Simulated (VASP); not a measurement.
# NiO (Fm-3m) in VASP: a series of runs

The runs below take NiO through single point, with r2SCAN.

All numbers are computed with VASP 6.6.1; they aren't measurements. Logs are shortened: lines on timing, memory, paths and dates and some standing lists are left out, and cuts for length are marked.

## (1) The cell of the first run

The structure is cubic, space group Fm-3m (No. 225). The conventional cell has a = 4.202 Å, b = 4.202 Å, c = 4.202 Å, α = 90.00°, β = 90.00°, γ = 90.00°. Ni (site symmetry m-3m) has 6 O at 2.10 Å within 2.8 Å. Within 2.8 Å of O (site symmetry m-3m) lie 6 Ni at 2.10 Å.

## (2) Single point, r2SCAN

POSCAR reads:

```
NiO
1.0
    0.0000000000      2.1007900000      2.1007900000
    2.1007900000      0.0000000000      2.1007900000
    2.1007900000      2.1007900000      0.0000000000
Ni O
1 1
Direct
    0.0000000000      0.0000000000      0.0000000000
    0.5000000000      0.5000000000      0.5000000000
```

INCAR.step1 reads:

```
PREC = Accurate
ENCUT = 660
ISMEAR = -1
SIGMA = 0.1
LREAL = F
LASPH = T
NELM = 120
NBANDS = 15
GGA = PE
ALGO = Normal
EDIFF = 1E-5
LWAVE = T
LCHARG = F
GGA_COMPAT = F
```

INCAR.step2 reads:

```
PREC = Accurate
ENCUT = 660
EDIFF = 1E-6
ISMEAR = -1
SIGMA = 0.1
LREAL = F
LASPH = T
NELM = 120
ALGO = Normal
ISIF = 2
LWAVE = F
LCHARG = T
METAGGA = R2SCAN
LMIXTAU = T
LELF = T
LVHAR = T
NBANDS = 15
ISTART = 1
GGA_COMPAT = F
```

KPOINTS reads:

```
Automatic mesh
0
Gamma
  2 2 2
```

Potentials or basis: VASP PAW PBE potentials, release 64 (Ni, O).

Launch:

```
cat potpaw_PBE.64/Ni/POTCAR potpaw_PBE.64/O/POTCAR > POTCAR
cp INCAR.step1 INCAR
mpirun -np 1 vasp_std > vasp.out
cp INCAR.step2 INCAR
mpirun -np 1 vasp_std > vasp.out
```

OUTCAR:

```text
PREC = Accurate
   ENCUT = 660
   EDIFF = 1E-6
   ISMEAR = -1
   LREAL = F
   LASPH = T
   NELM = 120
   ISIF = 2
   METAGGA = R2SCAN
   ISTART = 1

 ion  position               nearest neighbor table
   1  0.000  0.000  0.000-   2 2.10   2 2.10   2 2.10   2 2.10   2 2.10   2 2.10
   2  0.500  0.500  0.500-   1 2.10   1 2.10   1 2.10   1 2.10   1 2.10   1 2.10

  LATTYP: Found a face centered cubic cell.
 ALAT       =     4.2015800000

  Lattice vectors:

 A1 = (   0.0000000000,   2.1007900000,   2.1007900000)
 A2 = (   2.1007900000,   0.0000000000,   2.1007900000)
 A3 = (   2.1007900000,   2.1007900000,   0.0000000000)

Analysis of symmetry for initial positions (statically):
[... 33 lines left out ...]
                                     Primitive cell

  volume of cell :      18.5429

  direct lattice vectors                    reciprocal lattice vectors
     0.000000000  2.100790000  2.100790000    -0.238005703  0.238005703  0.238005703
     2.100790000  0.000000000  2.100790000     0.238005703 -0.238005703  0.238005703
     2.100790000  2.100790000  0.000000000     0.238005703  0.238005703 -0.238005703

  length of vectors
     2.970965710  2.970965710  2.970965710     0.412237969  0.412237969  0.412237969

  position of ions in fractional coordinates (direct lattice)
[... 8 lines left out ...]
----------------------------------------------------------------------------------------

 KPOINTS: Automatic mesh

Automatic generation of k-mesh.
 Grid dimensions read from file:
 generate k-points for:    2    2    2

 Generating k-lattice:

  Cartesian coordinates                     Fractional coordinates (reciprocal lattice)
    -0.119002851  0.119002851  0.119002851     0.500000000  0.000000000  0.000000000
     0.119002851 -0.119002851  0.119002851     0.000000000  0.500000000  0.000000000
     0.119002851  0.119002851 -0.119002851     0.000000000  0.000000000  0.500000000

  Length of vectors
     0.206118985  0.206118985  0.206118985

  Shift w.r.t. Gamma in fractional coordinates (k-lattice)
     0.000000000  0.000000000  0.000000000

 Subroutine IBZKPT returns following result:
 ===========================================

 Found      3 irreducible k-points:

 Following reciprocal coordinates:
            Coordinates               Weight
  0.000000  0.000000  0.000000      1.000000
  0.500000  0.000000  0.000000      4.000000
  0.500000  0.500000  0.000000      3.000000
   k-points           NKPTS =      3   k-points in BZ     NKDIM =      3   number of bands    NBANDS=     15
   number of dos      NEDOS =    301   number of ions     NIONS =      2
   total plane-waves  NPLWV =  21952
   dimension x,y,z NGX =    28 NGY =   28 NGZ =   28
   dimension x,y,z NGXF=    56 NGYF=   56 NGZF=   56
   ions per type =               1   1
   NGX,Y,Z   is equivalent  to a cutoff of  15.67, 15.67, 15.67 a.u.
   NGXF,Y,Z  is equivalent  to a cutoff of  31.34, 31.34, 31.34 a.u.
 SYSTEM =  unknown system
   PREC   = accura    normal or accurate (medium, high low for compatibility)
   ISTART =      1    job   : 0-new  1-cont  2-samecut
   ICHARG =      0    charge: 1-file 2-atom 10-const
   ISPIN  =      1    spin polarized calculation?
   LNONCOLLINEAR =      F non collinear calculations
   LSORBIT =      F    spin-orbit coupling
   LASPH  =      T    aspherical Exc in radial PAW
   ENCUT  =  660.0 eV  48.51 Ry    6.96 a.u.   6.22  6.22  6.22*2*pi/ulx,y,z
   NELM   =    120;   NELMIN=  2; NELMDL=  0     # of ELM steps
   EDIFF  = 0.1E-05   stopping-criterion for ELM
   LREAL  =      F    real-space projection
   EDIFFG = 0.1E-04   stopping-criterion for IOM
   NSW    =      0    number of steps for IOM
   IBRION =     -1    ionic relax: 0-MD 1-quasi-New 2-CG
   NFREE  =      0    steps in history (QN), initial steepest desc. (CG)
   ISIF   =      2    stress and relaxation
   ISYM   =      2    0-nonsym 1-usesym 2-fastsym
   POTIM  = 0.5000    time-step for ionic-motion
   TEBEG  =    0.0;   TEEND  =   0.0 temperature during run
   PSTRESS=    0.0 pullay stress
   NELECT =      16.0000    total number of electrons
   NUPDOWN=      -1.0000    fix difference up-down
   EMIN   =  10.00;   EMAX   =-10.00  energy-range for DOS
   EFERMI =   0.00;   METHOD = LEGACY
   ISMEAR =    -1;   SIGMA  =   0.10  broadening in eV -4-tet -1-fermi 0-gaus
   EFERMI_NEDOS =   21; number of points for ismear=-14 and -15
   IALGO  =     38    algorithm
   IMIX   =      4    mixing-type and parameters
     AMIX     =   0.40;   BMIX     =  1.00
     AMIX_MAG =   1.60;   BMIX_MAG =  1.00
  volume/ion in A,a.u.               =       9.27        62.57
  Fermi-wavevector in a.u.,A,eV,Ry     =   1.558555  2.945242 33.049834  2.429094
  Thomas-Fermi vector in A             =   2.662043
   LORBIT       =      0    0 simple, 1 ext, 2 COOP (PROOUT), +10 PAW based schemes
   METAGGA = R2SCAN    functional components
   LHFCALC =     F    Hartree Fock is set to
   AEXX    =    0.0000 exact exchange contribution
   IVDW    =     0    specifies the selected vdW correction
   LEPSILON=     F    determine dielectric tensor
   LRPA    =     F    only Hartree local field effects (RPA)
 non-spin polarized calculation
  energy-cutoff  :      660.00
  volume of cell :       18.54
 maximum number of plane-waves:       725
 NGX is ok and might be reduce to    28
   NGX = 13   NGY = 13   NGZ = 13

 number of electron      15.9999998 magnetization

 Free energy of the ion-electron system (eV)
  ---------------------------------------------------
  ext. energy  EPLUGINS =         0.00000000
  ---------------------------------------------------
  free energy    TOTEN  =       -19.60010698 eV

  energy without entropy =      -19.59978543  energy(sigma->0) =      -19.59994621

 E-fermi :   8.1350     XC(G=0): -13.2432

 val. band max:        7.2860569265   @ k =   0.5000   0.5000   0.0000
 cond. band min:       9.0784782193   @ k =   0.5000   0.0000   0.0000
 fundamental gap:      1.7924212928
 Fermi energy:         8.1349549916

 k-point     1 :       0.0000    0.0000    0.0000
  band No.  band energies     occupation
      1     -13.9864      2.00000
      2       4.1801      2.00000
      3       4.1801      2.00000
      4       4.1801      2.00000
      5       5.7122      2.00000
      6       5.7122      2.00000
      7       5.7123      2.00000
      8       6.4079      2.00000
      9       6.4079      2.00000
     10       9.5090      0.00000
     11      25.9899      0.00000
     12      27.1392      0.00000
     13      27.1392      0.00000
     14      27.1392      0.00000
     15      30.8826      0.00000

 k-point     2 :       0.5000    0.0000    0.0000
  band No.  band energies     occupation
      1     -12.7436      2.00000
      2      -0.7440      2.00000
      3       2.0230      2.00000
      4       2.0230      2.00000
      5       6.5252      2.00000
      6       6.5253      2.00000
      7       6.8566      1.99999
      8       9.0785      0.00016
      9       9.0785      0.00016
     10      13.6833      0.00000
     11      18.1583      0.00000
     12      22.3372      0.00000
     13      22.3372      0.00000
     14      29.6467      0.00000
     15      34.2673      0.00000

 k-point     3 :       0.5000    0.5000    0.0000
  band No.  band energies     occupation
      1     -12.6757      2.00000
      2       0.4241      2.00000
      3       2.9219      2.00000
      4       2.9219      2.00000
      5       4.7956      2.00000
      6       6.7534      2.00000
      7       6.7534      2.00000
      8       6.7974      2.00000
      9       7.2861      1.99959
     10      14.4243      0.00000
     11      18.7243      0.00000
     12      20.4126      0.00000
     13      25.0325      0.00000
     14      25.0325      0.00000
     15      36.9496      0.00000

------------------------ aborting loop because EDIFF is reached ----------------------------------------

  FORCE on cell =-STRESS in cart. coord.  units (eV):
  Direction    XX          YY          ZZ          XY          YZ          ZX
  --------------------------------------------------------------------------------------
  -------------------------------------------------------------------------------------
  Total       -2.3173317     -2.3173317     -2.3173317      0.0000000     -0.0000000      0.0000000
  in kB     -200.2261840   -200.2261840   -200.2261840      0.0000000     -0.0000000      0.0000000
  external PRESSURE =    -200.2261840 kB  Pullay stress =       0.0000000 kB

 VOLUME and BASIS-vectors are now :
 -----------------------------------------------------------------------------
  energy-cutoff  :      660.00
  volume of cell :       18.54
      direct lattice vectors                 reciprocal lattice vectors
     0.000000000  2.100790000  2.100790000    -0.238005703  0.238005703  0.238005703
     2.100790000  0.000000000  2.100790000     0.238005703 -0.238005703  0.238005703
     2.100790000  2.100790000  0.000000000     0.238005703  0.238005703 -0.238005703

 POSITION                                       TOTAL-FORCE (eV/Angst)
 -----------------------------------------------------------------------------------
      0.00000      0.00000      0.00000        -0.000000     -0.000000     -0.000000
      2.10079      2.10079      2.10079         0.000000      0.000000      0.000000
 -----------------------------------------------------------------------------------
    total drift:                                0.000000      0.000000      0.000000

  FREE ENERGIE OF THE ION-ELECTRON SYSTEM (eV)
  ---------------------------------------------------
  free  energy   TOTEN  =       -19.6001069848 eV

  energy  without entropy=      -19.5997854301  energy(sigma->0) =      -19.59994621
```

Run time: 16 s. Hardware: 1 thread of Intel Xeon Platinum 8488C (Sapphire Rapids), shared host; peak memory 0.16 GiB.

Results:

* Free energy: -19.6001 eV
* Pressure: -20.0 GPa
* Band gap on the k mesh: zero (band 8 reaches 9.08 eV, above the bottom of band 9 at 6.41 eV)

Levels at points of the mesh, in eV from the Fermi level:
| k point | band 5 | band 6 | band 7 | band 8 | band 9 | band 10 | band 11 | band 12 | band 13 | band 14 |
| --- | --- | --- | --- | --- | --- | --- | --- | --- | --- | --- |
| (0.00, 0.00, 0.00) | -2.42 | -2.42 | -2.42 | -1.73 | -1.73 | 1.37 | 17.85 | 19.00 | 19.00 | 19.00 |
| (0.50, 0.00, 0.00) | -1.61 | -1.61 | -1.28 | 0.94 | 0.94 | 5.55 | 10.02 | 14.20 | 14.20 | 21.51 |
| (0.50, 0.50, 0.00) | -3.34 | -1.38 | -1.38 | -1.34 | -0.85 | 6.29 | 10.59 | 12.28 | 16.90 | 16.90 |

Caveat: the k points lie up to 1.30 Å⁻¹ apart; the PAW data sets were made with another functional, which shifts forces and pressure a little; the run has no spin polarisation; semilocal functionals often make such compounds metallic where correlation or magnetic order opens a gap, which also shifts bond lengths. Spin polarisation is off, so any magnetic state and its effect on volume and gap are missing.

## (3) Single point, r2SCAN, collinear spin, ferromagnetic start

POSCAR is that of step 2.

INCAR.step1 reads:

```
PREC = Accurate
ENCUT = 660
ISMEAR = -1
SIGMA = 0.1
LREAL = False
LASPH = True
NELM = 200
ISPIN = 2
MAGMOM = 2 0
LMAXMIX = 4
NBANDS = 19
GGA = PE
ALGO = Normal
EDIFF = 1E-5
LWAVE = True
LCHARG = False
GGA_COMPAT = False
```

INCAR.step2 reads:

```
PREC = Accurate
ENCUT = 660
EDIFF = 1E-6
ISMEAR = -1
SIGMA = 0.1
LREAL = False
LASPH = True
NELM = 200
ALGO = Normal
ISIF = 2
LWAVE = False
LCHARG = False
ISPIN = 2
MAGMOM = 2 0
LORBIT = 11
LMAXMIX = 4
METAGGA = R2SCAN
LMIXTAU = True
NBANDS = 19
ISTART = 1
GGA_COMPAT = False
```

KPOINTS is that of step 2.

Potentials or basis: VASP PAW PBE potentials, release 64 (Ni, O).

Launch:

```
cat potpaw_PBE.64/Ni/POTCAR potpaw_PBE.64/O/POTCAR > POTCAR
cp INCAR.step1 INCAR
mpirun -np 1 vasp_std > vasp.out
cp INCAR.step2 INCAR
mpirun -np 1 vasp_std > vasp.out
```

It took 32 s on 1 thread of Intel Xeon Platinum 8488C (Sapphire Rapids), shared host; peak memory 0.18 GiB.

The run converged. Its results:

```
Free energy                                           : -19.6001 eV
Pressure                                              : -20.0 GPa
Band gap on the k mesh                                : zero (filled and empty bands overlap)
Net moment                                            : 0.00 μB per cell
Valence electrons inside the program's atomic spheres : Ni 9.06; O 4.96
```

Levels at points of the mesh, in eV from the Fermi level:
Spin up:
| k point | band 7 | band 8 | band 9 | band 10 | band 11 | band 12 |
| --- | --- | --- | --- | --- | --- | --- |
| (0.00, 0.00, 0.00) | -2.42 | -1.73 | -1.73 | 1.37 | 17.85 | 19.00 |
| (0.50, 0.00, 0.00) | -1.28 | 0.94 | 0.94 | 5.55 | 10.02 | 14.20 |
| (0.50, 0.50, 0.00) | -1.38 | -1.34 | -0.85 | 6.29 | 10.59 | 12.28 |
Spin down:
```csv
k point,band 6,band 7,band 8,band 9,band 10,band 11,band 12,band 13
"(0.00, 0.00, 0.00)",-2.42,-2.42,-1.73,-1.73,1.37,17.85,19.00,19.00
"(0.50, 0.00, 0.00)",-1.61,-1.28,0.94,0.94,5.55,10.02,14.20,14.20
"(0.50, 0.50, 0.00)",-1.38,-1.38,-1.34,-0.85,6.29,10.59,12.28,16.90
```

Caveat: the k points lie up to 1.30 Å⁻¹ apart; the starting moments collapsed, and a magnetic state may lie lower; the PAW data sets were made with another functional, which shifts forces and pressure a little; semilocal functionals often make such compounds metallic where correlation or magnetic order opens a gap, which also shifts bond lengths. With open d or f shells a metallic result of r2SCAN can be an artefact of self-interaction; +U or a hybrid may open a gap.
